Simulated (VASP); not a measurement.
# Ta (Im-3m) in VASP: notebook

Ta is run at these levels: PBE; tasks: single point, relaxation of cell and atoms.

All numbers are computed with VASP 6.6.1; they aren't measurements. Logs are shortened: lines on timing, memory, paths and dates and some standing lists are left out, and cuts for length are marked.

## (1) The cell of the first run

Symmetry: Im-3m, No. 229, cubic system. The conventional cell has a = 3.280 Å, b = 3.280 Å, c = 3.280 Å, α = 90.00°, β = 90.00°, γ = 90.00°. Ta (site symmetry m-3m) has 14 Ta at 2.84 to 3.28 Å within 3.7 Å.

## (2) Single point, PBE

File INCAR:

```
PREC = Accurate
ENCUT = 500
EDIFF = 1E-6
ISMEAR = 0
SIGMA = 0.1
LREAL = F
LASPH = T
NELM = 120
ALGO = Normal
ISIF = 2
LWAVE = F
LCHARG = F
GGA = PE
NBANDS = 12
GGA_COMPAT = F
```

File KPOINTS:

```
Automatic mesh
0
Gamma
  8 8 8
```

File POSCAR:

```
Ta
1.0
   -1.6400000000      1.6400000000      1.6400000000
    1.6400000000     -1.6400000000      1.6400000000
    1.6400000000      1.6400000000     -1.6400000000
Ta
1
Direct
    0.0000000000      0.0000000000      0.0000000000
```

Potentials or basis: VASP PAW PBE potentials, release 64 (Ta_pv).

Command:

```console
cat potpaw_PBE.64/Ta_pv/POTCAR > POTCAR
mpirun -np 1 vasp_std > vasp.out
```

OUTCAR:

```text
PREC = Accurate
   ENCUT = 500
   EDIFF = 1E-6
   ISMEAR = 0
   LREAL = F
   LASPH = T
   NELM = 120
   ISIF = 2
   GGA = PE

 ion  position               nearest neighbor table
   1  0.000  0.000  0.000-

  LATTYP: Found a body centered cubic cell.
 ALAT       =     3.2800000000

  Lattice vectors:

 A1 = (  -1.6400000000,   1.6400000000,   1.6400000000)
 A2 = (   1.6400000000,  -1.6400000000,   1.6400000000)
 A3 = (   1.6400000000,   1.6400000000,  -1.6400000000)

Analysis of symmetry for initial positions (statically):
=====================================================================
 Subroutine PRICEL returns:
 Original cell was already a primitive cell.

 Routine SETGRP: Setting up the symmetry group for a
 body centered cubic supercell.

 Subroutine GETGRP returns: Found 48 space group operations
 (whereof 48 operations were pure point group operations)
 out of a pool of 48 trial point group operations.

The static configuration has the point symmetry O_h .

Analysis of symmetry for dynamics (positions and initial velocities):
=====================================================================
 Subroutine PRICEL returns:
 Original cell was already a primitive cell.

 Routine SETGRP: Setting up the symmetry group for a
 body centered cubic supercell.

 Subroutine GETGRP returns: Found 48 space group operations
 (whereof 48 operations were pure point group operations)
 out of a pool of 48 trial point group operations.

The dynamic configuration has the point symmetry O_h .

 Subroutine INISYM returns: Found 48 space group operations
 (whereof 48 operations are pure point group operations),
 and found     1 'primitive' translations

----------------------------------------------------------------------------------------

                                     Primitive cell

  volume of cell :      17.6438

  direct lattice vectors                    reciprocal lattice vectors
    -1.640000000  1.640000000  1.640000000     0.000000000  0.304878049  0.304878049
     1.640000000 -1.640000000  1.640000000     0.304878049  0.000000000  0.304878049
     1.640000000  1.640000000 -1.640000000     0.304878049  0.304878049  0.000000000

  length of vectors
     2.840563324  2.840563324  2.840563324     0.431162671  0.431162671  0.431162671

  position of ions in fractional coordinates (direct lattice)
     0.000000000  0.000000000  0.000000000

  ion indices of the primitive-cell ions
   primitive index   ion index
                 1           1

----------------------------------------------------------------------------------------

 KPOINTS: Automatic mesh

Automatic generation of k-mesh.
 Grid dimensions read from file:
 generate k-points for:    8    8    8

 Generating k-lattice:

  Cartesian coordinates                     Fractional coordinates (reciprocal lattice)
     0.000000000  0.038109756  0.038109756     0.125000000  0.000000000  0.000000000
     0.038109756  0.000000000  0.038109756     0.000000000  0.125000000  0.000000000
     0.038109756  0.038109756  0.000000000     0.000000000  0.000000000  0.125000000

  Length of vectors
     0.053895334  0.053895334  0.053895334

  Shift w.r.t. Gamma in fractional coordinates (k-lattice)
     0.000000000  0.000000000  0.000000000

 Subroutine IBZKPT returns following result:
 ===========================================

 Found     29 irreducible k-points:

 Following reciprocal coordinates:
            Coordinates               Weight
  0.000000  0.000000  0.000000      1.000000
  0.125000  0.000000  0.000000     12.000000
  0.250000  0.000000  0.000000     12.000000
  0.375000  0.000000  0.000000     12.000000
  0.500000  0.000000  0.000000      6.000000
  0.125000  0.125000  0.000000     24.000000
[... 16 lines left out ...]
 -0.250000  0.250000  0.250000      6.000000
 -0.375000  0.375000  0.250000     24.000000
 [... further k-points ...]
   k-points           NKPTS =     29   k-points in BZ     NKDIM =     29   number of bands    NBANDS=     12
   number of dos      NEDOS =    301   number of ions     NIONS =      1
   total plane-waves  NPLWV =  13824
   dimension x,y,z NGX =    24 NGY =   24 NGZ =   24
   dimension x,y,z NGXF=    48 NGYF=   48 NGZF=   48
   ions per type =               1
   NGX,Y,Z   is equivalent  to a cutoff of  14.05, 14.05, 14.05 a.u.
   NGXF,Y,Z  is equivalent  to a cutoff of  28.09, 28.09, 28.09 a.u.
 SYSTEM =  unknown system
   PREC   = accura    normal or accurate (medium, high low for compatibility)
   ISTART =      0    job   : 0-new  1-cont  2-samecut
   ICHARG =      2    charge: 1-file 2-atom 10-const
   ISPIN  =      1    spin polarized calculation?
   LNONCOLLINEAR =      F non collinear calculations
   LSORBIT =      F    spin-orbit coupling
   LASPH  =      T    aspherical Exc in radial PAW
   ENCUT  =  500.0 eV  36.75 Ry    6.06 a.u.   5.18  5.18  5.18*2*pi/ulx,y,z
   NELM   =    120;   NELMIN=  2; NELMDL= -5     # of ELM steps
   EDIFF  = 0.1E-05   stopping-criterion for ELM
   LREAL  =      F    real-space projection
   EDIFFG = 0.1E-04   stopping-criterion for IOM
   NSW    =      0    number of steps for IOM
   IBRION =     -1    ionic relax: 0-MD 1-quasi-New 2-CG
   NFREE  =      0    steps in history (QN), initial steepest desc. (CG)
   ISIF   =      2    stress and relaxation
   ISYM   =      2    0-nonsym 1-usesym 2-fastsym
   POTIM  = 0.5000    time-step for ionic-motion
   TEBEG  =    0.0;   TEEND  =   0.0 temperature during run
   PSTRESS=    0.0 pullay stress
   NELECT =      11.0000    total number of electrons
   NUPDOWN=      -1.0000    fix difference up-down
   EMIN   =  10.00;   EMAX   =-10.00  energy-range for DOS
   EFERMI =   0.00;   METHOD = LEGACY
   ISMEAR =     0;   SIGMA  =   0.10  broadening in eV -4-tet -1-fermi 0-gaus
   EFERMI_NEDOS =   21; number of points for ismear=-14 and -15
   IALGO  =     38    algorithm
   IMIX   =      4    mixing-type and parameters
     AMIX     =   0.40;   BMIX     =  1.00
     AMIX_MAG =   1.60;   BMIX_MAG =  1.00
  volume/ion in A,a.u.               =      17.64       119.07
  Fermi-wavevector in a.u.,A,eV,Ry     =   1.398541  2.642859 26.611867  1.955917
  Thomas-Fermi vector in A             =   2.521689
   LORBIT       =      0    0 simple, 1 ext, 2 COOP (PROOUT), +10 PAW based schemes
   GGA     = PE    functional components
   LHFCALC =     F    Hartree Fock is set to
   AEXX    =    0.0000 exact exchange contribution
   IVDW    =     0    specifies the selected vdW correction
   LEPSILON=     F    determine dielectric tensor
   LRPA    =     F    only Hartree local field effects (RPA)
 non-spin polarized calculation
 Gauss-broadening in eV      SIGMA  =   0.10
  energy-cutoff  :      500.00
  volume of cell :       17.64
 maximum number of plane-waves:       466
 NGX is ok and might be reduce to    24

 number of electron      11.0000002 magnetization

 Free energy of the ion-electron system (eV)
  ---------------------------------------------------
  ext. energy  EPLUGINS =         0.00000000
  ---------------------------------------------------
  free energy    TOTEN  =       -11.82811991 eV

  energy without entropy =      -11.82477194  energy(sigma->0) =      -11.82644593

 E-fermi :   5.6566     XC(G=0): -12.7195

 val. band max:        5.5620534757   @ k =   0.2500   0.0000   0.0000
 cond. band min:       5.7007326990   @ k =  -0.2500   0.2500   0.1250
 fundamental gap:      0.1386792233
 Fermi energy:         5.6565816337

 k-point     1 :       0.0000    0.0000    0.0000
  band No.  band energies     occupation
      1     -27.3094      2.00000
      2     -27.3094      2.00000
      3     -27.3094      2.00000
      4      -2.3413      2.00000
      5       6.4023      0.00000
      6       6.4023      0.00000
      7       6.4023      0.00000
      8       9.7470      0.00000
      9       9.7470      0.00000
     10      20.7606      0.00000
     11      20.7606      0.00000
     12      20.7606      0.00000

 k-point     2 :       0.1250    0.0000    0.0000
  band No.  band energies     occupation
      1     -27.5087      2.00000
      2     -27.3706      2.00000
      3     -27.3106      2.00000
      4      -1.6477      2.00000
      5       5.9673      0.00001
      6       6.2156      0.00000
      7       7.0993      0.00000
      8       9.1937      0.00000
      9       9.7591      0.00000
     10      20.4578      0.00000
     11      21.3139      0.00000
     12      21.9775      0.00000

 k-point     3 :       0.2500    0.0000    0.0000
  band No.  band energies     occupation
      1     -27.9666      2.00000
      2     -27.5156      2.00000
      3     -27.3136      2.00000
      4      -0.0051      2.00000
      5       5.0764      2.00000
      6       5.5621      1.81872
      7       9.0750      0.00000
      8       9.1513      0.00000
      9       9.9375      0.00000
     10      20.4540      0.00000
     11      21.0023      0.00000
     12      22.7319      0.00000
[... 286 lines left out ...]
 k-point    23 :      -0.2500    0.2500    0.2500
  band No.  band energies     occupation
      1     -27.9918      2.00000
      2     -27.7391      2.00000
      3     -27.7391      2.00000
      4       1.9343      2.00000
      5       4.6566      2.00000
      6       6.9432      0.00000
      7       6.9432      0.00000
      8       8.9304      0.00000
      9      10.8288      0.00000
     10      20.3972      0.00000
     11      20.5811      0.00000
     12      25.4585      0.00000

 k-point    24 :      -0.3750    0.3750    0.2500
  band No.  band energies     occupation
      1     -28.2484      2.00000
      2     -27.8917      2.00000
      3     -27.7777      2.00000
      4       2.7887      2.00000
      5       3.6098      2.00000
      6       6.9524      0.00000
      7       7.6571      0.00000
      8      11.2242      0.00000
      9      11.3472      0.00000
     10      19.9597      0.00000
     11      20.4801      0.00000
     12      22.3168      0.00000

 [... further k-points ...]

------------------------ aborting loop because EDIFF is reached ----------------------------------------

  FORCE on cell =-STRESS in cart. coord.  units (eV):
  Direction    XX          YY          ZZ          XY          YZ          ZX
  --------------------------------------------------------------------------------------
  -------------------------------------------------------------------------------------
  Total        0.6186522      0.6186522      0.6186522      0.0000000     -0.0000000     -0.0000000
  in kB       56.1779174     56.1779174     56.1779174      0.0000000     -0.0000000     -0.0000000
  external PRESSURE =      56.1779174 kB  Pullay stress =       0.0000000 kB

 VOLUME and BASIS-vectors are now :
 -----------------------------------------------------------------------------
  energy-cutoff  :      500.00
  volume of cell :       17.64
      direct lattice vectors                 reciprocal lattice vectors
    -1.640000000  1.640000000  1.640000000     0.000000000  0.304878049  0.304878049
     1.640000000 -1.640000000  1.640000000     0.304878049  0.000000000  0.304878049
     1.640000000  1.640000000 -1.640000000     0.304878049  0.304878049  0.000000000

 POSITION                                       TOTAL-FORCE (eV/Angst)
 -----------------------------------------------------------------------------------
      0.00000      0.00000      0.00000         0.000000     -0.000000     -0.000000
 -----------------------------------------------------------------------------------
    total drift:                                0.000000      0.000000     -0.000000

  FREE ENERGIE OF THE ION-ELECTRON SYSTEM (eV)
  ---------------------------------------------------
  free  energy   TOTEN  =       -11.8281199104 eV

  energy  without entropy=      -11.8247719438  energy(sigma->0) =      -11.82644593
```

It took 5.1 s on 1 thread of Intel Xeon 8481C, shared host; peak memory 0.14 GiB.

What came out:

* Free energy: -11.8281 eV
* Pressure: 5.6 GPa
* Band gap on the k mesh: zero (an odd number of electrons rules out a gap without spin polarisation)

Caveat: the cell stands under pressure; spin-orbit coupling is left out, which moves the levels of the heavy elements.

## (3) Relaxation of cell and atoms, PBE

File INCAR:

```
ALGO = Normal ; EDIFF = 1E-7
EDIFFG = -0.002 ; ENCUT = 500
GGA = PE ; GGA_COMPAT = F
IBRION = 2 ; ISIF = 3
ISMEAR = 0 ; LASPH = T
LCHARG = F ; LREAL = F
LWAVE = F ; NELM = 120
NELMIN = 4 ; NSW = 100
PREC = Accurate ; SIGMA = 0.1
```

File KPOINTS:

```
k-points
0
Gamma
  18 18 18
```

POSCAR is that of step 2.

Potentials or basis: VASP PAW PBE potentials, release 64 (Ta_pv).

Command:

```console
cat potpaw_PBE.64/Ta_pv/POTCAR > POTCAR
mpirun -np 1 vasp_std > vasp.out
```

Run time: 42 s. Hardware: 1 thread of Intel Xeon 8481C, shared host; peak memory 0.18 GiB.

The run converged. Its results:

- Free energy: -11.8159 eV
- Relaxed volume: 18.29 Å³/atom
- Relaxed cell: a = 2.875 Å, b = 2.875 Å, c = 2.875 Å, α = 109.47°, β = 109.47°, γ = 109.47°
- Space group after relaxing (to 0.1 Å): Im-3m (No. 229)
- Energy gained by relaxing: 14.5 meV/atom
- Ionic steps: 4
- Pressure after relaxing: 0.0 GPa
- Band gap on the k mesh: zero (an odd number of electrons rules out a gap without spin polarisation)

Step by step:
| step | energy change (eV) | largest force (eV/Å) | pressure (GPa) | volume (Å³) |
| --- | --- | --- | --- | --- |
| 1 | 0.0000 | 0.0000 | 7.45 | 17.64 |
| 2 | 0.0549 | 0.0000 | -13.55 | 19.82 |
| 3 | -0.0145 | 0.0000 | -0.18 | 18.30 |
| 4 | -0.0145 | 0.0000 | -0.01 | 18.29 |

Final structure:
```
CELL_PARAMETERS angstrom
-1.65969 1.65969 1.65969
1.65969 -1.65969 1.65969
1.65969 1.65969 -1.65969
ATOMIC_POSITIONS crystal
Ta 0.00000 0.00000 0.00000
```

Levels at points of the mesh, in eV from the Fermi level:
```
           k point  band 3  band 4  band 5  band 6  band 7  band 8
(0.00, 0.00, 0.00)  -33.14   -7.87    0.73    0.73    0.73    3.94
(0.50, 0.00, 0.00)  -33.15   -4.32   -1.51    1.51    3.82    4.83
(0.50, 0.50, 0.50)  -33.92   -3.72   -3.72    6.70    6.70    6.70
```

Caveat: spin-orbit coupling is left out, which moves the levels of the heavy elements.

The gap in the log of VASP goes by the Fermi energy; the results here count the filled bands.